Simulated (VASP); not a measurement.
# SrCa (P-6m2) in VASP: single point with LDA

Aim: the single point of SrCa with LDA.

Program: VASP 6.6.1. These are calculated values, not measurements. Logs are shortened: lines on timing, memory, paths and dates and some standing lists are left out, and cuts for length are marked.

## (1) The cell of the first run

It takes space group P-6m2 (No. 187, hexagonal). Conventional cell: a = 4.128 Å, b = 4.128 Å, c = 6.789 Å, α = 90.00°, β = 90.00°, γ = 120.00°. Within 5.4 Å of Sr (site symmetry -6m2) lie 6 Sr at 4.13 Å and 6 Ca at 4.15 Å. Ca (site symmetry -6m2) has 6 Ca at 4.13 Å and 6 Sr at 4.15 Å within 5.4 Å.

## (2) Single point, LDA

INCAR

```
SYSTEM = SrCa
PREC = Accurate
ENCUT = 500
EDIFF = 1E-6
ISMEAR = 0
SIGMA = 0.1
LREAL = .False.
LASPH = .True.
NELM = 120
ALGO = Normal
ISIF = 2
LWAVE = .False.
LCHARG = .False.
GGA = CA
NBANDS = 17
GGA_COMPAT = .False.
```

KPOINTS

```
regular mesh
0
Gamma
  6 6 4
  0 0 0
```

POSCAR

```
SrCa
1.0
    4.1283377441      0.0000000000      0.0000000000
   -2.0641688721      3.5752453618      0.0000000000
    0.0000000000      0.0000000000      6.7887450800
Sr Ca
1 1
Direct
    0.6666666700      0.3333333300      0.5000000000
    0.0000000000      0.0000000000      0.0000000000
```

Potentials or basis: VASP PAW LDA potentials, release 64 (Sr_sv, Ca_sv).

Run with:

```console
> cat potpaw_LDA.64/Sr_sv/POTCAR potpaw_LDA.64/Ca_sv/POTCAR > POTCAR
> mpirun -np 1 vasp_std > vasp.out
```

OUTCAR:

```text
SYSTEM = SrCa
   PREC = Accurate
   ENCUT = 500
   EDIFF = 1E-6
   ISMEAR = 0
   LREAL = .False.
   LASPH = .True.
   NELM = 120
   ISIF = 2
   GGA = CA

 ion  position               nearest neighbor table
   1  0.667  0.333  0.500-   2 4.15   2 4.15   2 4.15   2 4.15   2 4.15   2 4.15
   2  0.000  0.000  0.000-   1 4.15   1 4.15   1 4.15   1 4.15   1 4.15   1 4.15

  LATTYP: Found a hexagonal cell.
 ALAT       =     4.1283377441
 C/A-ratio  =     1.6444257958

  Lattice vectors:

 A1 = (   4.1283377441,   0.0000000000,   0.0000000000)
 A2 = (  -2.0641688721,   3.5752453618,   0.0000000000)
 A3 = (   0.0000000000,   0.0000000000,   6.7887450800)

Analysis of symmetry for initial positions (statically):
=====================================================================
 Subroutine PRICEL returns:
 Original cell was already a primitive cell.

 Routine SETGRP: Setting up the symmetry group for a
 hexagonal supercell.

 Subroutine GETGRP returns: Found 12 space group operations
 (whereof 12 operations were pure point group operations)
 out of a pool of 24 trial point group operations.

The static configuration has the point symmetry D_3h.

Analysis of symmetry for dynamics (positions and initial velocities):
=====================================================================
 Subroutine PRICEL returns:
 Original cell was already a primitive cell.

 Routine SETGRP: Setting up the symmetry group for a
 hexagonal supercell.

 Subroutine GETGRP returns: Found 12 space group operations
 (whereof 12 operations were pure point group operations)
 out of a pool of 24 trial point group operations.

The dynamic configuration has the point symmetry D_3h.

 Subroutine INISYM returns: Found 12 space group operations
 (whereof 12 operations are pure point group operations),
 and found     1 'primitive' translations

----------------------------------------------------------------------------------------

                                     Primitive cell

  volume of cell :     100.2007

  direct lattice vectors                    reciprocal lattice vectors
     4.128337744  0.000000000  0.000000000     0.242228243  0.139850542  0.000000000
    -2.064168872  3.575245362  0.000000000     0.000000000  0.279701083  0.000000000
     0.000000000  0.000000000  6.788745080     0.000000000  0.000000000  0.147302629

  length of vectors
     4.128337744  4.128337744  6.788745080     0.279701083  0.279701083  0.147302629

  position of ions in fractional coordinates (direct lattice)
     0.666666670  0.333333330  0.500000000
     0.000000000  0.000000000  0.000000000

  ion indices of the primitive-cell ions
   primitive index   ion index
                 1           1
                 2           2

----------------------------------------------------------------------------------------

 KPOINTS: regular mesh

Automatic generation of k-mesh.
 Grid dimensions read from file:
 generate k-points for:    6    6    4

 Generating k-lattice:

  Cartesian coordinates                     Fractional coordinates (reciprocal lattice)
     0.040371374  0.023308424  0.000000000     0.166666667  0.000000000  0.000000000
     0.000000000  0.046616847  0.000000000     0.000000000  0.166666667  0.000000000
     0.000000000  0.000000000  0.036825657     0.000000000  0.000000000  0.250000000

  Length of vectors
     0.046616847  0.046616847  0.036825657

  Shift w.r.t. Gamma in fractional coordinates (k-lattice)
     0.000000000  0.000000000  0.000000000

 Subroutine IBZKPT returns following result:
 ===========================================

 Found     21 irreducible k-points:

 Following reciprocal coordinates:
            Coordinates               Weight
  0.000000  0.000000  0.000000      1.000000
  0.166667  0.000000  0.000000      6.000000
  0.333333  0.000000  0.000000      6.000000
  0.500000  0.000000  0.000000      3.000000
  0.166667  0.166667  0.000000      6.000000
  0.333333  0.166667  0.000000     12.000000
[... 13 lines left out ...]
  0.333333  0.166667  0.500000     12.000000
  0.333333  0.333333  0.500000      2.000000
   k-points           NKPTS =     21   k-points in BZ     NKDIM =     21   number of bands    NBANDS=     17
   number of dos      NEDOS =    301   number of ions     NIONS =      2
   total plane-waves  NPLWV =  45000
   dimension x,y,z NGX =    30 NGY =   30 NGZ =   50
   dimension x,y,z NGXF=    60 NGYF=   60 NGZF=  100
   ions per type =               1   1
   NGX,Y,Z   is equivalent  to a cutoff of  12.08, 12.08, 12.24 a.u.
   NGXF,Y,Z  is equivalent  to a cutoff of  24.16, 24.16, 24.49 a.u.
 SYSTEM =  SrCa
   PREC   = accura    normal or accurate (medium, high low for compatibility)
   ISTART =      0    job   : 0-new  1-cont  2-samecut
   ICHARG =      2    charge: 1-file 2-atom 10-const
   ISPIN  =      1    spin polarized calculation?
   LNONCOLLINEAR =      F non collinear calculations
   LSORBIT =      F    spin-orbit coupling
   LASPH  =      T    aspherical Exc in radial PAW
   ENCUT  =  500.0 eV  36.75 Ry    6.06 a.u.   7.53  7.53 12.38*2*pi/ulx,y,z
   NELM   =    120;   NELMIN=  2; NELMDL= -5     # of ELM steps
   EDIFF  = 0.1E-05   stopping-criterion for ELM
   LREAL  =      F    real-space projection
   EDIFFG = 0.1E-04   stopping-criterion for IOM
   NSW    =      0    number of steps for IOM
   IBRION =     -1    ionic relax: 0-MD 1-quasi-New 2-CG
   NFREE  =      0    steps in history (QN), initial steepest desc. (CG)
   ISIF   =      2    stress and relaxation
   ISYM   =      2    0-nonsym 1-usesym 2-fastsym
   POTIM  = 0.5000    time-step for ionic-motion
   TEBEG  =    0.0;   TEEND  =   0.0 temperature during run
   PSTRESS=    0.0 pullay stress
   NELECT =      20.0000    total number of electrons
   NUPDOWN=      -1.0000    fix difference up-down
   EMIN   =  10.00;   EMAX   =-10.00  energy-range for DOS
   EFERMI =   0.00;   METHOD = LEGACY
   ISMEAR =     0;   SIGMA  =   0.10  broadening in eV -4-tet -1-fermi 0-gaus
   EFERMI_NEDOS =   21; number of points for ismear=-14 and -15
   IALGO  =     38    algorithm
   IMIX   =      4    mixing-type and parameters
     AMIX     =   0.40;   BMIX     =  1.00
     AMIX_MAG =   1.60;   BMIX_MAG =  1.00
  volume/ion in A,a.u.               =      50.10       338.09
  Fermi-wavevector in a.u.,A,eV,Ry     =   0.956742  1.807979 12.454153  0.915354
  Thomas-Fermi vector in A             =   2.085697
   LORBIT       =      0    0 simple, 1 ext, 2 COOP (PROOUT), +10 PAW based schemes
   GGA     = CA    functional components
   LHFCALC =     F    Hartree Fock is set to
   AEXX    =    0.0000 exact exchange contribution
   IVDW    =     0    specifies the selected vdW correction
   LEPSILON=     F    determine dielectric tensor
   LRPA    =     F    only Hartree local field effects (RPA)
 non-spin polarized calculation
 Gauss-broadening in eV      SIGMA  =   0.10
  energy-cutoff  :      500.00
  volume of cell :      100.20
 maximum number of plane-waves:      2569
   NGX = 15   NGY = 15   NGZ = 25

 number of electron      19.9999998 magnetization

 Free energy of the ion-electron system (eV)
  ---------------------------------------------------
  ext. energy  EPLUGINS =         0.00000000
  ---------------------------------------------------
  free energy    TOTEN  =        -3.94908698 eV

  energy without entropy =       -3.92918128  energy(sigma->0) =       -3.93913413

 E-fermi :   1.4741     XC(G=0):  -7.6417

 val. band max:        1.4424184172   @ k =   0.0000   0.0000   0.0000
 cond. band min:       1.4813521476   @ k =   0.1667   0.1667   0.0000
 fundamental gap:      0.0389337304
 Fermi energy:         1.4741164839

 k-point     1 :       0.0000    0.0000    0.0000
  band No.  band energies     occupation
      1     -40.4546      2.00000
      2     -34.8242      2.00000
      3     -21.7282      2.00000
      4     -21.6899      2.00000
      5     -21.6899      2.00000
      6     -16.9110      2.00000
[... 9 lines left out ...]
     16       4.0730      0.00000
     17       4.1607      0.00000

 k-point     2 :       0.1667    0.0000    0.0000
  band No.  band energies     occupation
      1     -40.4535      2.00000
      2     -34.8204      2.00000
      3     -21.7261      2.00000
      4     -21.7048      2.00000
      5     -21.6936      2.00000
      6     -16.9035      2.00000
[... 9 lines left out ...]
     16       3.9578      0.00000
     17       3.9640      0.00000

 k-point     3 :       0.3333    0.0000    0.0000
  band No.  band energies     occupation
      1     -40.4513      2.00000
      2     -34.8128      2.00000
      3     -21.7344      2.00000
      4     -21.7220      2.00000
      5     -21.7009      2.00000
      6     -16.9769      2.00000
[... 9 lines left out ...]
     16       4.4249      0.00000
     17       4.5357      0.00000

 k-point     4 :       0.5000    0.0000    0.0000
  band No.  band energies     occupation
      1     -40.4502      2.00000
      2     -34.8089      2.00000
      3     -21.7490      2.00000
      4     -21.7199      2.00000
      5     -21.7046      2.00000
      6     -17.0295      2.00000
[... 9 lines left out ...]
     16       4.9157      0.00000
     17       5.1371      0.00000
[... 283 lines left out ...]
      1     -40.4518      2.00000
      2     -34.8147      2.00000
      3     -21.7243      2.00000
      4     -21.7228      2.00000
      5     -21.7019      2.00000
      6     -16.9396      2.00000
[... 9 lines left out ...]
     16       3.9846      0.00000
     17       4.9226      0.00000

 k-point    20 :       0.3333    0.1667    0.5000
  band No.  band energies     occupation
      1     -40.4502      2.00000
      2     -34.8089      2.00000
      3     -21.7417      2.00000
      4     -21.7200      2.00000
      5     -21.7121      2.00000
      6     -17.0018      2.00000
[... 9 lines left out ...]
     16       4.1327      0.00000
     17       5.0635      0.00000

 k-point    21 :       0.3333    0.3333    0.5000
  band No.  band energies     occupation
      1     -40.4496      2.00000
      2     -34.8070      2.00000
      3     -21.7319      2.00000
      4     -21.7312      2.00000
      5     -21.7191      2.00000
      6     -16.9650      2.00000
[... 9 lines left out ...]
     16       4.1245      0.00000
     17       4.7015      0.00000

------------------------ aborting loop because EDIFF is reached ----------------------------------------

  FORCE on cell =-STRESS in cart. coord.  units (eV):
  Direction    XX          YY          ZZ          XY          YZ          ZX
  --------------------------------------------------------------------------------------
  -------------------------------------------------------------------------------------
  Total       -1.0917114     -1.0917114     -1.1847038      0.0000000     -0.0000000     -0.0000000
  in kB      -17.4561256    -17.4561256    -18.9430447      0.0000000     -0.0000000     -0.0000000
  external PRESSURE =     -17.9517653 kB  Pullay stress =       0.0000000 kB

 VOLUME and BASIS-vectors are now :
 -----------------------------------------------------------------------------
  energy-cutoff  :      500.00
  volume of cell :      100.20
      direct lattice vectors                 reciprocal lattice vectors
     4.128337744  0.000000000  0.000000000     0.242228243  0.139850542  0.000000000
    -2.064168872  3.575245362  0.000000000     0.000000000  0.279701083  0.000000000
     0.000000000  0.000000000  6.788745080     0.000000000  0.000000000  0.147302629

 POSITION                                       TOTAL-FORCE (eV/Angst)
 -----------------------------------------------------------------------------------
      2.06417      1.19175      3.39437        -0.000000      0.000000      0.000000
      0.00000      0.00000      0.00000         0.000000      0.000000      0.000000
 -----------------------------------------------------------------------------------
    total drift:                               -0.000016      0.000009      0.000000

  FREE ENERGIE OF THE ION-ELECTRON SYSTEM (eV)
  ---------------------------------------------------
  free  energy   TOTEN  =        -3.9490869780 eV

  energy  without entropy=       -3.9291812762  energy(sigma->0) =       -3.93913413
```

Run time: 24 s. Hardware: 1 thread of Intel Xeon 8481C, shared host; peak memory 0.19 GiB.

What came out:

```
Free energy            : -3.9491 eV
Pressure               : -1.8 GPa
Band gap on the k mesh : zero (bands 10 and 11 overlap by 0.24 eV)
```

The gap in the log of VASP goes by the Fermi energy; the results here count the filled bands.